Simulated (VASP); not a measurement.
# Al14GaN16 (a cell with a defect) in VASP: further runs, part 2 of 2

VASP 6.6.1. The steps go on from the part before.

### 3 Single point, PBE

The input, INCAR:

```
PREC = Accurate
ENCUT = 520
EDIFF = 1E-6
ISMEAR = -1
SIGMA = 0.01
LREAL = Auto
LASPH = True
NELM = 120
ALGO = Normal
ISIF = 2
LWAVE = False
LCHARG = False
GGA = PE
NBANDS = 88
NELECT = 138.0
GGA_COMPAT = False
```

The input, KPOINTS:

```
regular mesh
0
Gamma
  1 1 1
```

The input, POSCAR:

```
Al14GaN16
1.0
    6.2595139100      0.0000000600      0.0000000000
   -3.1297570100      5.4208980300      0.0000000000
    0.0000000000      0.0000000000     10.0348065900
Ga N Al
1 16 14
Direct
    0.1650566654      0.3365115854      0.4968599998
    0.3372108436      0.1643600331      0.5120494305
    0.1558719254      0.3456921677      0.1846485015
    0.3344613617      0.1671016453      0.9300822010
    0.1620506080      0.3395190207      0.7025211634
    0.3355838153      0.6764098789      0.4357463157
    0.1554378009      0.8157227762      0.1846053517
    0.3398763349      0.6711657293      0.9422661927
    0.1601889848      0.8172612667      0.6958426092
    0.8251553323      0.1659813458      0.4357427282
    0.6858400960      0.3461241935      0.1846038569
    0.8303957143      0.1616855630      0.9422667906
    0.6843034881      0.3413760873      0.6958406161
    0.8337849181      0.6677819671      0.4413926627
    0.6668109771      0.8347506142      0.1951050060
    0.8307132285      0.6708482488      0.9401427836
    0.6670530369      0.8345113549      0.6869000352
    0.3356717922      0.1658953876      0.7268352344
    0.1700638871      0.3314980248      1.0035732039
    0.3225138509      0.6644148185      0.2386975751
    0.1645797747      0.8304227390      0.5002076477
    0.3337965344      0.6668393244      0.7538782070
    0.1693476393      0.8399623023      1.0036063884
    0.8371475070      0.1790485533      0.2386946852
    0.6711440594      0.3369864088      0.5002040602
    0.8347264220      0.1677685035      0.7538781074
    0.6616005908      0.3322143214      1.0036057905
    0.8382238735      0.6633358403      0.2402259554
    0.6663589911      0.8352068117      0.4911033368
    0.8347615299      0.6668020557      0.7518712924
    0.6673457249      0.8342158319      1.0031683132
```

Potentials or basis: VASP PAW PBE potentials, release 64 (Ga_d, N, Al).

Started as:

```console
cat potpaw_PBE.64/Ga_d/POTCAR potpaw_PBE.64/N/POTCAR potpaw_PBE.64/Al/POTCAR > POTCAR
mpirun -np 1 vasp_gam > vasp.out
```

OUTCAR:

```text
PREC = Accurate
   ENCUT = 520
   EDIFF = 1E-6
   ISMEAR = -1
   LREAL = Auto
   LASPH = True
   NELM = 120
   ISIF = 2
   GGA = PE
   NELECT = 138.0

 ion  position               nearest neighbor table
   1  0.165  0.337  0.497-   2 1.87   6 1.94  10 1.94   5 2.06  18 2.96  21 3.09  25 3.09  29 3.13
                            29 3.13  22 3.14  26 3.14  20 3.14  24 3.14
   2  0.337  0.164  0.512-  25 1.81  21 1.81   1 1.87  18 2.16
[... 361 lines left out ...]
  -------------------------------------------------------------------------------------
  Total       49.5749118     49.9008042     15.5325345      0.2822310     -0.5211999      0.9027455
  in kB      233.2661261    234.7995559     73.0856397      1.3279891     -2.4524155      4.2477120
  external PRESSURE =     180.3837739 kB  Pullay stress =       0.0000000 kB

 VOLUME and BASIS-vectors are now :
 -----------------------------------------------------------------------------
  energy-cutoff  :      520.00
  volume of cell :      340.50
      direct lattice vectors                 reciprocal lattice vectors
     6.259513910  0.000000060  0.000000000     0.159756813  0.092235641  0.000000000
    -3.129757010  5.420898030  0.000000000    -0.000000002  0.184471279  0.000000000
     0.000000000  0.000000000 10.034806590     0.000000000  0.000000000  0.099653141

 POSITION                                       TOTAL-FORCE (eV/Angst)
 -----------------------------------------------------------------------------------
     -0.02003      1.82420      4.98589         0.016289     -0.009405     -0.017912
      1.59637      0.89098      5.13832        -0.008708      0.005027     -0.007553
     -0.10625      1.87396      1.85291        -0.001386      0.000800      0.014862
      1.57058      0.90584      9.33319        -0.000019      0.000011      0.004919
     -0.04825      1.84050      7.04966        -0.005059      0.002921      0.026798
     -0.01641      3.66675      4.37263        -0.000467      0.010514     -0.008241
[... 23 lines left out ...]
      3.13827      3.61467      7.54488         0.006496     -0.003750     -0.003653
      1.56637      4.52220      0.03179        -0.003040      0.001755     -0.004295
 -----------------------------------------------------------------------------------
    total drift:                                0.064304      0.103724      0.021472

  FREE ENERGIE OF THE ION-ELECTRON SYSTEM (eV)
  ---------------------------------------------------
  free  energy   TOTEN  =      -194.0358650083 eV

  energy  without entropy=     -194.0358650083  energy(sigma->0) =     -194.03586501
```

Wall time 77 s (1 thread of Intel Xeon 8481C, shared host); peak memory 0.42 GiB.

What came out:

```yaml
Free_energy: -194.0359 eV
Largest_force: 0.027 eV/Å
```

Forces on the atoms (eV/Å):
```
Ga   0.016 -0.009 -0.018
N   -0.009  0.005 -0.008
N   -0.001  0.001  0.015
N    0.000  0.000  0.005
N   -0.005  0.003  0.027
N    0.000  0.011 -0.008
N   -0.001 -0.002  0.006
N    0.000  0.002 -0.006
N   -0.002  0.003  0.000
N   -0.009 -0.005 -0.008
N    0.001  0.002  0.006
N   -0.002 -0.001 -0.006
N   -0.004  0.000  0.000
N    0.001 -0.001 -0.002
N   -0.002  0.001  0.008
N    0.002 -0.001 -0.002
N   -0.002  0.001  0.004
Al   0.005 -0.003 -0.003
Al  -0.001  0.000 -0.016
Al   0.010  0.003  0.009
Al   0.002  0.002  0.004
Al   0.001 -0.008  0.000
Al  -0.001  0.002 -0.008
Al   0.003 -0.010  0.009
Al  -0.001 -0.003  0.004
Al   0.008  0.004  0.000
Al  -0.003  0.000 -0.008
Al  -0.010  0.006  0.008
Al   0.000  0.000 -0.004
Al   0.006 -0.004 -0.004
Al  -0.003  0.002 -0.004
```

Caveat: the k points lie up to 1.16 Å⁻¹ apart, too coarse for converged energies, forces and pressures; the cell carries a net charge on a neutralising background, which shifts energy and pressure; the cell is charged against a uniform background, so pressure and absolute levels hang on convention.

### 4 Single point, PBE

The input, INCAR:

```
PREC = Accurate
ENCUT = 520
EDIFF = 1E-6
ISMEAR = -1
SIGMA = 0.01
LREAL = Auto
LASPH = T
NELM = 120
ALGO = Normal
ISIF = 2
LWAVE = F
LCHARG = T
GGA = PE
LELF = T
LVHAR = T
NBANDS = 88
NELECT = 138.0
GGA_COMPAT = F
```

The input, KPOINTS:

```
Automatic mesh
0
Gamma
  1 1 1
```

The input, POSCAR:

```
Al14GaN16
1.0
    6.2595139100      0.0000000600      0.0000000000
   -3.1297570100      5.4208980300      0.0000000000
    0.0000000000      0.0000000000     10.0348065900
Ga N Al
1 16 14
Direct
    0.1749536846      0.3246993357      0.4277579205
    0.3340662176      0.1669909626      0.5079041588
    0.1573125707      0.3449319615      0.2140059184
    0.3391830187      0.1642487969      0.9331474320
    0.1657756023      0.3366956877      0.7149625591
    0.3404854462      0.6845395281      0.4313894803
    0.1521812463      0.8174221257      0.1778748782
    0.3406569977      0.6643033976      0.9474406821
    0.1651532487      0.8182721692      0.6956757898
    0.8154556927      0.1584951324      0.4307302748
    0.6884604147      0.3506075835      0.1760936780
    0.8383298124      0.1599507950      0.9469103280
    0.6841807807      0.3360730914      0.6956816693
    0.8345892148      0.6653100519      0.4410572302
    0.6663030340      0.8336810497      0.1903757669
    0.8339651172      0.6687107800      0.9346286763
    0.6678124186      0.8330228562      0.6871139905
    0.3336037222      0.1686866226      0.7246607032
    0.1765942430      0.3259707118      1.0095581723
    0.3285581276      0.6829840664      0.2380405620
    0.1661284854      0.8295025963      0.5025166110
    0.3324445745      0.6580221506      0.7538033675
    0.1715912177      0.8369805085      0.9981178920
    0.8191536032      0.1718674555      0.2373177777
    0.6716335230      0.3338295518      0.5023706192
    0.8443474819      0.1685344281      0.7535316134
    0.6670245729      0.3308322625      0.9968193119
    0.8378159094      0.6636001876      0.2377564509
    0.6657585825      0.8335474925      0.4934210695
    0.8366775617      0.6649106716      0.7481432684
    0.6706638448      0.8303340028      1.0002090135
```

Started as:

```console
cat potpaw_PBE.64/Ga_d/POTCAR potpaw_PBE.64/N/POTCAR potpaw_PBE.64/Al/POTCAR > POTCAR
mpirun -np 1 vasp_gam > vasp.out
```

Run time: 2 min. Hardware: 1 thread of Intel Xeon (Emerald Rapids), shared host; peak memory 0.41 GiB.

Results (log left out):

| Property | Result |
| --- | --- |
| Free energy | -193.8964 eV |
| Largest force | 0.301 eV/Å |

Forces in eV/Å, atoms in the order of the input:
```
Ga   0.185 -0.054 -0.231
N    0.044 -0.007 -0.015
N   -0.034  0.012 -0.134
N    0.008 -0.017  0.012
N    0.041 -0.035  0.230
N    0.062 -0.032 -0.042
N   -0.030 -0.004  0.030
N   -0.021  0.047  0.017
N   -0.010 -0.007 -0.009
N    0.043 -0.002 -0.024
N   -0.059  0.011  0.077
N   -0.071  0.010  0.023
N   -0.022  0.011 -0.017
N    0.008 -0.001  0.031
N   -0.013  0.023  0.011
N   -0.033  0.013  0.021
N    0.004  0.005  0.003
Al   0.006 -0.014  0.041
Al  -0.044  0.011 -0.191
Al  -0.012 -0.003 -0.021
Al   0.053 -0.050 -0.012
Al   0.012  0.029  0.031
Al  -0.025  0.001  0.037
Al  -0.020  0.031 -0.004
Al   0.040 -0.002 -0.002
Al  -0.033 -0.025  0.037
Al  -0.042  0.012  0.063
Al  -0.022  0.011  0.046
Al   0.014 -0.008 -0.013
Al  -0.007  0.008 -0.013
Al  -0.023  0.024  0.018
```

Levels at points of the mesh, in eV from the Fermi level:
```
           k point  band 67  band 68  band 69  band 70  band 71  band 72
(0.00, 0.00, 0.00)    -1.43    -0.76    -0.25     1.70     2.78     3.02
```

Caveat: the k points lie up to 1.16 Å⁻¹ apart, too coarse for converged energies, forces and pressures; the cell carries a net charge on a neutralising background, which shifts energy and pressure; the cell is charged against a uniform background, so pressure and absolute levels hang on convention.

### 5 Single point, PBE

The input, INCAR:

```
ALGO     = Normal         # electronic algorithm
EDIFF    = 1E-6           # SCF threshold, eV
ENCUT    = 520            # plane-wave cutoff, eV
GGA      = PE             # functional
GGA_COMPAT= F            
ISIF     = 2              # what is computed and relaxed
ISMEAR   = -1             # smearing method
LASPH    = T              # aspherical terms in the spheres
LCHARG   = F              # write CHGCAR
LREAL    = Auto         
LWAVE    = F              # write WAVECAR
NBANDS   = 88             # bands
NELECT   = 138.0        
NELM     = 120            # most SCF steps
PREC     = Accurate       # precision mode
SIGMA    = 0.01           # smearing width, eV
```

The input, KPOINTS:

```
k-points
0
Gamma
  1 1 1
```

The input, POSCAR:

```
Al14GaN16
1.0
    6.2595139100      0.0000000600      0.0000000000
   -3.1297570100      5.4208980300      0.0000000000
    0.0000000000      0.0000000000     10.0348065900
Ga N Al
1 16 14
Direct
    0.1648310429      0.3356877215      0.4983036648
    0.3369851962      0.1635362468      0.5134930282
    0.1556462303      0.3448683050      0.1860920990
    0.3342356734      0.1662777338      0.9315258614
    0.1618249195      0.3386950909      0.7039647438
    0.3353582706      0.6755860497      0.4371899292
    0.1552120760      0.8148988534      0.1860489799
    0.3396507582      0.6703419570      0.9437098472
    0.1599633841      0.8164374659      0.6972861890
    0.8249297919      0.1651575586      0.4371863626
    0.6856144675      0.3453003629      0.1860474756
    0.8301700053      0.1608616338      0.9437103772
    0.6840777643      0.3405521395      0.6972842109
    0.8335592752      0.6669581663      0.4428362868
    0.6665852797      0.8339267531      0.1965485939
    0.8304876130      0.6700243337      0.9415863668
    0.6668272946      0.8336874417      0.6883436914
    0.3354460951      0.1650715503      0.7282788518
    0.1698382609      0.3306741585      1.0050168265
    0.3222882341      0.6635910506      0.2401412075
    0.1643542208      0.8295989068      0.5016512551
    0.3335709366      0.6660154732      0.7553218143
    0.1691221067      0.8391385111      1.0050500281
    0.8369218739      0.1782247682      0.2401382756
    0.6709185076      0.3361626278      0.5016477084
    0.8345008523      0.1669446828      0.7553217166
    0.6613749697      0.3313903919      1.0050494650
    0.8379983470      0.6625120518      0.2416696227
    0.6661332878      0.8343828983      0.4925469207
    0.8345359848      0.6659782752      0.7533149450
    0.6671200792      0.8333920566      1.0046119419
```

Started as:

```console
cat potpaw_PBE.64/Ga_d/POTCAR potpaw_PBE.64/N/POTCAR potpaw_PBE.64/Al/POTCAR > POTCAR
mpirun -np 1 vasp_gam > vasp.out
```

Run time: 52 s. Hardware: 1 thread of Intel Xeon 8481C, shared host; peak memory 0.42 GiB.

It converged, with:

- Free energy: -194.0360 eV
- Largest force: 0.029 eV/Å

Forces on the atoms (eV/Å):
```
Ga   0.016 -0.009 -0.017
N   -0.009  0.005 -0.007
N   -0.002  0.001  0.016
N    0.001  0.000  0.005
N   -0.006  0.003  0.028
N   -0.001  0.011 -0.008
N   -0.001 -0.002  0.007
N   -0.001  0.003 -0.005
N   -0.002  0.004  0.001
N   -0.010 -0.005 -0.008
N    0.001  0.002  0.007
N   -0.003 -0.001 -0.005
N   -0.004  0.000  0.001
N    0.001 -0.001 -0.002
N   -0.003  0.002  0.009
N    0.002 -0.001 -0.001
N   -0.002  0.001  0.004
Al   0.008 -0.005 -0.002
Al  -0.001  0.001 -0.018
Al   0.010  0.001  0.010
Al   0.000  0.001  0.004
Al   0.000 -0.008 -0.006
Al  -0.001  0.002 -0.009
Al   0.004 -0.009  0.010
Al  -0.001  0.000  0.004
Al   0.007  0.004 -0.006
Al  -0.003  0.000 -0.009
Al  -0.008  0.004  0.008
Al   0.002 -0.001 -0.005
Al   0.006 -0.003 -0.002
Al  -0.003  0.002 -0.004
```

Levels at points of the mesh, in eV from the Fermi level:
| k point | band 65 | band 66 | band 67 | band 68 | band 69 | band 70 | band 71 | band 72 | band 73 | band 74 |
| --- | --- | --- | --- | --- | --- | --- | --- | --- | --- | --- |
| (0.00, 0.00, 0.00) | -2.45 | -2.41 | -2.01 | -0.29 | -0.29 | 1.44 | 2.47 | 2.51 | 2.57 | 2.65 |

Caveat: the k points lie up to 1.16 Å⁻¹ apart, too coarse for converged energies, forces and pressures; the cell carries a net charge on a neutralising background, which shifts energy and pressure; the cell is charged against a uniform background, so pressure and absolute levels hang on convention.
